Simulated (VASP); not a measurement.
# KTaO3 (Pm-3m) in VASP: settings compared

Aim: see how the results for KTaO3 move with the level of theory and the settings. Levels: PBEsol+U, PBEsol. Tasks: single point.

All numbers are computed with VASP 6.6.1; they aren't measurements. Logs are shortened: lines on timing, memory, paths and dates and some standing lists are left out, and cuts for length are marked.

**1. The cell of the first run**

It takes space group Pm-3m (No. 221, cubic). The conventional cell has a = 3.988 Å, b = 3.988 Å, c = 3.988 Å, α = 90.00°, β = 90.00°, γ = 90.00°. Ta (site symmetry m-3m) has 6 O at 1.99 Å within 2.6 Å. K (site symmetry m-3m) has 12 O at 2.82 Å and 8 Ta at 3.45 Å within 3.7 Å. Within 2.6 Å of O (site symmetry 4/mmm) lie 2 Ta at 1.99 Å.

**2. Single point, PBEsol+U**

Contents of INCAR:

```
SYSTEM = KTaO3
  PREC = Accurate
  ENCUT = 1340
  EDIFF = 1E-6
  ISMEAR = -1
  SIGMA = 0.05
  LREAL = .False.
  LASPH = .True.
  NELM = 200
  ALGO = Normal
  ISIF = 2
  LWAVE = .False.
  LCHARG = .True.
  LMAXMIX = 4
  LDAU = .True.
  LDAUTYPE = 2
  LDAUL = 2 -1 -1
  LDAUU = 2 0 0
  LDAUJ = 0 0 0
  LDAUPRINT = 1
  GGA = PS
  LELF = .True.
  LVHAR = .True.
  NBANDS = 28
  GGA_COMPAT = .False.
```

Contents of KPOINTS:

```
regular mesh
0
Gamma
  7 7 7
  0 0 0
```

Contents of POSCAR:

```
KTaO3
1.0
    3.9883000000      0.0000000000      0.0000000000
    0.0000000000      3.9883000000      0.0000000000
    0.0000000000      0.0000000000      3.9883000000
Ta K O
1 1 3
Direct
    0.0000000000      0.0000000000      0.0000000000
    0.5000000000      0.5000000000      0.5000000000
    0.0000000000      0.0000000000      0.5000000000
    0.0000000000      0.5000000000      0.0000000000
    0.5000000000      0.0000000000      0.0000000000
```

Potentials or basis: VASP PAW PBE potentials, release 64 (Ta_sv_GW, K_sv, O_h).

Run with:

```sh
cat potpaw_PBE.64/Ta_sv_GW/POTCAR potpaw_PBE.64/K_sv/POTCAR potpaw_PBE.64/O_h/POTCAR > POTCAR
mpirun -np 1 vasp_std > vasp.out
```

OUTCAR:

```text
SYSTEM = KTaO3
   PREC = Accurate
   ENCUT = 1340
   EDIFF = 1E-6
   ISMEAR = -1
   LREAL = .False.
   LASPH = .True.
   NELM = 200
   ISIF = 2
   GGA = PS

 ion  position               nearest neighbor table
   1  0.000  0.000  0.000-   3 1.99   4 1.99   5 1.99   3 1.99   4 1.99   5 1.99   2 3.45   2 3.45
                             2 3.45   2 3.45   2 3.45   2 3.45   2 3.45   2 3.45
   2  0.500  0.500  0.500-   1 3.45   1 3.45   1 3.45   1 3.45   1 3.45   1 3.45   1 3.45   1 3.45

   3  0.000  0.000  0.500-   1 1.99   1 1.99
   4  0.000  0.500  0.000-   1 1.99   1 1.99
   5  0.500  0.000  0.000-   1 1.99   1 1.99

  LATTYP: Found a simple cubic cell.
 ALAT       =     3.9883000000

  Lattice vectors:

 A1 = (   3.9883000000,   0.0000000000,   0.0000000000)
 A2 = (   0.0000000000,   3.9883000000,   0.0000000000)
 A3 = (   0.0000000000,   0.0000000000,   3.9883000000)

Analysis of symmetry for initial positions (statically):
=====================================================================
 Subroutine PRICEL returns:
 Original cell was already a primitive cell.

 Routine SETGRP: Setting up the symmetry group for a
 simple cubic supercell.

 Subroutine GETGRP returns: Found 48 space group operations
 (whereof 48 operations were pure point group operations)
 out of a pool of 48 trial point group operations.

The static configuration has the point symmetry O_h .

Analysis of symmetry for dynamics (positions and initial velocities):
=====================================================================
 Subroutine PRICEL returns:
 Original cell was already a primitive cell.

 Routine SETGRP: Setting up the symmetry group for a
 simple cubic supercell.

 Subroutine GETGRP returns: Found 48 space group operations
 (whereof 48 operations were pure point group operations)
 out of a pool of 48 trial point group operations.

The dynamic configuration has the point symmetry O_h .

 Subroutine INISYM returns: Found 48 space group operations
 (whereof 48 operations are pure point group operations),
 and found     1 'primitive' translations

----------------------------------------------------------------------------------------

                                     Primitive cell

  volume of cell :      63.4400

  direct lattice vectors                    reciprocal lattice vectors
     3.988300000  0.000000000  0.000000000     0.250733395  0.000000000  0.000000000
     0.000000000  3.988300000  0.000000000     0.000000000  0.250733395  0.000000000
     0.000000000  0.000000000  3.988300000     0.000000000  0.000000000  0.250733395

  length of vectors
     3.988300000  3.988300000  3.988300000     0.250733395  0.250733395  0.250733395

  position of ions in fractional coordinates (direct lattice)
     0.000000000  0.000000000  0.000000000
     0.500000000  0.500000000  0.500000000
     0.000000000  0.000000000  0.500000000
     0.000000000  0.500000000  0.000000000
     0.500000000  0.000000000  0.000000000

  ion indices of the primitive-cell ions
   primitive index   ion index
                 1           1
                 2           2
                 3           3
                 4           4
                 5           5

----------------------------------------------------------------------------------------

 KPOINTS: regular mesh

Automatic generation of k-mesh.
 Grid dimensions read from file:
 generate k-points for:    7    7    7

 Generating k-lattice:

[... 43 lines left out ...]
   ions per type =               1   1   3
   NGX,Y,Z   is equivalent  to a cutoff of  20.01, 20.01, 20.01 a.u.
   NGXF,Y,Z  is equivalent  to a cutoff of  40.02, 40.02, 40.02 a.u.
 SYSTEM =  KTaO3
   PREC   = accura    normal or accurate (medium, high low for compatibility)
   ISTART =      0    job   : 0-new  1-cont  2-samecut
   ICHARG =      2    charge: 1-file 2-atom 10-const
   ISPIN  =      1    spin polarized calculation?
   LNONCOLLINEAR =      F non collinear calculations
   LSORBIT =      F    spin-orbit coupling
   LASPH  =      T    aspherical Exc in radial PAW
   ENCUT  = 1340.0 eV  98.49 Ry    9.92 a.u.  11.90 11.90 11.90*2*pi/ulx,y,z
   NELM   =    200;   NELMIN=  2; NELMDL= -5     # of ELM steps
   EDIFF  = 0.1E-05   stopping-criterion for ELM
   LREAL  =      F    real-space projection
   EDIFFG = 0.1E-04   stopping-criterion for IOM
   NSW    =      0    number of steps for IOM
   IBRION =     -1    ionic relax: 0-MD 1-quasi-New 2-CG
   NFREE  =      0    steps in history (QN), initial steepest desc. (CG)
   ISIF   =      2    stress and relaxation
   ISYM   =      2    0-nonsym 1-usesym 2-fastsym
   POTIM  = 0.5000    time-step for ionic-motion
   TEBEG  =    0.0;   TEEND  =   0.0 temperature during run
   PSTRESS=    0.0 pullay stress
   NELECT =      40.0000    total number of electrons
   NUPDOWN=      -1.0000    fix difference up-down
   EMIN   =  10.00;   EMAX   =-10.00  energy-range for DOS
   EFERMI =   0.00;   METHOD = LEGACY
   ISMEAR =    -1;   SIGMA  =   0.05  broadening in eV -4-tet -1-fermi 0-gaus
   EFERMI_NEDOS =   21; number of points for ismear=-14 and -15
   IALGO  =     38    algorithm
   IMIX   =      4    mixing-type and parameters
     AMIX     =   0.40;   BMIX     =  1.00
     AMIX_MAG =   1.60;   BMIX_MAG =  1.00
  volume/ion in A,a.u.               =      12.69        85.62
  Fermi-wavevector in a.u.,A,eV,Ry     =   1.403806  2.652808 26.812600  1.970671
  Thomas-Fermi vector in A             =   2.526431
   LORBIT       =      0    0 simple, 1 ext, 2 COOP (PROOUT), +10 PAW based schemes
 LDA+U is selected, type is set to LDAUTYPE =  2
   angular momentum for each species LDAUL =     2   -1   -1
   U (eV)           for each species LDAUU =   2.0  0.0  0.0
   J (eV)           for each species LDAUJ =   0.0  0.0  0.0
   GGA     = PS    functional components
   LHFCALC =     F    Hartree Fock is set to
   AEXX    =    0.0000 exact exchange contribution
   IVDW    =     0    specifies the selected vdW correction
   LEPSILON=     F    determine dielectric tensor
   LRPA    =     F    only Hartree local field effects (RPA)
 non-spin polarized calculation
  energy-cutoff  :     1340.00
  volume of cell :       63.44
 maximum number of plane-waves:      7086
 NGX is ok and might be reduce to    48

atom =   1  type =  1  l = 2

 onsite density matrix

spin component  1

  0.1441 -0.0000 -0.0000 -0.0000  0.0000
 -0.0000  0.1441  0.0000  0.0000 -0.0000
 -0.0000  0.0000  0.2731  0.0000 -0.0000
 -0.0000  0.0000  0.0000  0.1441 -0.0000
  0.0000 -0.0000 -0.0000 -0.0000  0.2731

spin component  2

  0.1441 -0.0000 -0.0000 -0.0000  0.0000
 -0.0000  0.1441  0.0000  0.0000 -0.0000
 -0.0000  0.0000  0.2731  0.0000 -0.0000
 -0.0000  0.0000  0.0000  0.1441 -0.0000
  0.0000 -0.0000 -0.0000 -0.0000  0.2731

 occupancies and eigenvectors

  o =  0.1441  v =  0.0000 -0.4601  0.0000 -0.8879 -0.0000  0.0000  0.0000  0.0000  0.0000  0.0000      0.0000  0.0000  0.0000  0.0000  0.0000  0.0000  0.0000  0.0000  0.0000  0.0000
  o =  0.1441  v =  0.0000  0.8879 -0.0000 -0.4601 -0.0000  0.0000  0.0000  0.0000  0.0000  0.0000      0.0000  0.0000  0.0000  0.0000  0.0000  0.0000  0.0000  0.0000  0.0000  0.0000
  o =  0.1441  v =  0.0000  0.0000  0.0000  0.0000  0.0000  0.0000 -0.4601  0.0000 -0.8879 -0.0000      0.0000  0.0000  0.0000  0.0000  0.0000  0.0000  0.0000  0.0000  0.0000  0.0000
  o =  0.1441  v =  0.0000  0.0000  0.0000  0.0000  0.0000  0.0000  0.8879 -0.0000 -0.4601 -0.0000      0.0000  0.0000  0.0000  0.0000  0.0000  0.0000  0.0000  0.0000  0.0000  0.0000
  o =  0.1441  v =  0.0000  0.0000  0.0000  0.0000  0.0000  1.0000  0.0000  0.0000  0.0000  0.0000      0.0000  0.0000  0.0000  0.0000  0.0000  0.0000  0.0000  0.0000  0.0000  0.0000
  o =  0.1441  v =  1.0000  0.0000  0.0000  0.0000  0.0000  0.0000  0.0000  0.0000  0.0000  0.0000      0.0000  0.0000  0.0000  0.0000  0.0000  0.0000  0.0000  0.0000  0.0000  0.0000
  o =  0.2731  v =  0.0000  0.0000  0.0000  0.0000  0.0000  0.0000  0.0000  0.0013 -0.0000  1.0000      0.0000  0.0000  0.0000  0.0000  0.0000  0.0000  0.0000  0.0000  0.0000  0.0000
  o =  0.2731  v =  0.0000  0.0000  0.0013 -0.0000  1.0000  0.0000  0.0000  0.0000  0.0000  0.0000      0.0000  0.0000  0.0000  0.0000  0.0000  0.0000  0.0000  0.0000  0.0000  0.0000
  o =  0.2731  v =  0.0000  0.0000  0.0000  0.0000  0.0000  0.0000  0.0000  1.0000  0.0000 -0.0013      0.0000  0.0000  0.0000  0.0000  0.0000  0.0000  0.0000  0.0000  0.0000  0.0000
  o =  0.2731  v =  0.0000  0.0000  1.0000  0.0000 -0.0013  0.0000  0.0000  0.0000  0.0000  0.0000      0.0000  0.0000  0.0000  0.0000  0.0000  0.0000  0.0000  0.0000  0.0000  0.0000

 number of electron      40.0000001 magnetization

 Free energy of the ion-electron system (eV)
  ---------------------------------------------------
  ext. energy  EPLUGINS =         0.00000000
  ---------------------------------------------------
  free energy    TOTEN  =       -43.96692048 eV

  energy without entropy =      -43.96692048  energy(sigma->0) =      -43.96692048

 E-fermi :   4.5292     XC(G=0): -11.2692

 val. band max:        3.4488226385   @ k =   0.4286   0.4286   0.4286
 cond. band min:       5.8966214837   @ k =   0.0000   0.0000   0.0000
 fundamental gap:      2.4477988452
 Fermi energy:         4.5291740893

 k-point     1 :       0.0000    0.0000    0.0000
  band No.  band energies     occupation
      1     -64.4141      2.00000
      2     -30.8521      2.00000
      3     -30.8521      2.00000
      4     -30.8521      2.00000
      5     -23.6101      2.00000
      6     -13.9909      2.00000
[... 609 lines left out ...]
     27      14.3197      0.00000
     28      15.4632      0.00000

------------------------ aborting loop because EDIFF is reached ----------------------------------------

  FORCE on cell =-STRESS in cart. coord.  units (eV):
  Direction    XX          YY          ZZ          XY          YZ          ZX
  --------------------------------------------------------------------------------------
  -------------------------------------------------------------------------------------
  Total        0.6904319      0.6904319      0.6904319      0.0000000     -0.0000000     -0.0000000
  in kB       17.4368468     17.4368468     17.4368468      0.0000000     -0.0000000     -0.0000000
  external PRESSURE =      17.4368468 kB  Pullay stress =       0.0000000 kB

 VOLUME and BASIS-vectors are now :
 -----------------------------------------------------------------------------
  energy-cutoff  :     1340.00
  volume of cell :       63.44
      direct lattice vectors                 reciprocal lattice vectors
     3.988300000  0.000000000  0.000000000     0.250733395  0.000000000  0.000000000
     0.000000000  3.988300000  0.000000000     0.000000000  0.250733395  0.000000000
     0.000000000  0.000000000  3.988300000     0.000000000  0.000000000  0.250733395

 POSITION                                       TOTAL-FORCE (eV/Angst)
 -----------------------------------------------------------------------------------
      0.00000      0.00000      0.00000         0.000000      0.000000      0.000000
      1.99415      1.99415      1.99415         0.000000      0.000000      0.000000
      0.00000      0.00000      1.99415         0.000000      0.000000      0.000000
      0.00000      1.99415      0.00000         0.000000      0.000000      0.000000
      1.99415      0.00000      0.00000         0.000000      0.000000      0.000000
 -----------------------------------------------------------------------------------
    total drift:                                0.000000     -0.000000      0.000000

  FREE ENERGIE OF THE ION-ELECTRON SYSTEM (eV)
  ---------------------------------------------------
  free  energy   TOTEN  =       -43.9669204789 eV

  energy  without entropy=      -43.9669204788  energy(sigma->0) =      -43.96692048
```

Run time: 4.4 min. Hardware: 1 thread of Intel Xeon Platinum 8259CL at 2.50GHz (Skylake/Cascade Lake), shared host; peak memory 0.45 GiB.

What came out:

- Free energy: -43.9669 eV
- Pressure: 1.7 GPa
- Band gap on the k mesh: 2.45 eV (least direct gap 3.03 eV)

Eigenvalues of the final occupation matrices:
```tsv
site	spin	trace	eigenvalues
site 1 d	1	0.98	0.14 0.14 0.14 0.27 0.27
site 1 d	2	0.98	0.14 0.14 0.14 0.27 0.27
```

Caveat: the PAW data sets were made with another functional, which shifts forces and pressure a little; spin-orbit coupling is left out, which moves the levels of the heavy elements; an odd mesh through Γ misses points on the zone boundary, where band edges can lie.

**3. Single point, PBEsol, non-collinear spin, zero start, spin-orbit coupling**

Contents of INCAR:

```
  PREC = Accurate
  ENCUT = 700
  EDIFF = 1E-6
  ISMEAR = -1
  SIGMA = 0.05
  LREAL = F
  LASPH = T
  NELM = 200
  ALGO = Normal
  ISIF = 2
  LWAVE = F
  LCHARG = F
  MAGMOM = 0 0 0 0 0 0 0 0 0 0 0 0 0 0 0
  LORBIT = 11
  LSORBIT = T
  GGA_COMPAT = F
  LORBMOM = T
  LMAXMIX = 4
  GGA = PS
  NBANDS = 55
```

Contents of KPOINTS:

```
regular mesh
0
Gamma
  5 5 5
```

POSCAR is that of step 2.

Potentials or basis: VASP PAW PBE potentials, release 64 (Ta_sv_GW, K_sv, O).

Run with:

```sh
cat potpaw_PBE.64/Ta_sv_GW/POTCAR potpaw_PBE.64/K_sv/POTCAR potpaw_PBE.64/O/POTCAR > POTCAR
mpirun -np 1 vasp_ncl > vasp.out
```

Run time: 3.5 min. Hardware: 1 thread of AMD EPYC 7R13 (Zen 3), shared host; peak memory 0.4 GiB.

The run converged. Its results:

* Free energy: -46.8640 eV
* Pressure: -0.2 GPa
* Net moment: 0.00 μB per cell
* Valence electrons inside the program's atomic spheres: Ta 11.66; K 7.60; O 5.06

Moments on the atoms (μB; x, y, z):
```
Ta  0.00 0.00 0.00
K   0.00 0.00 0.00
O   0.00 0.00 0.00
O   0.00 0.00 0.00
O   0.00 0.00 0.00
```

Caveat: the PAW data sets were made with another functional, which shifts forces and pressure a little.
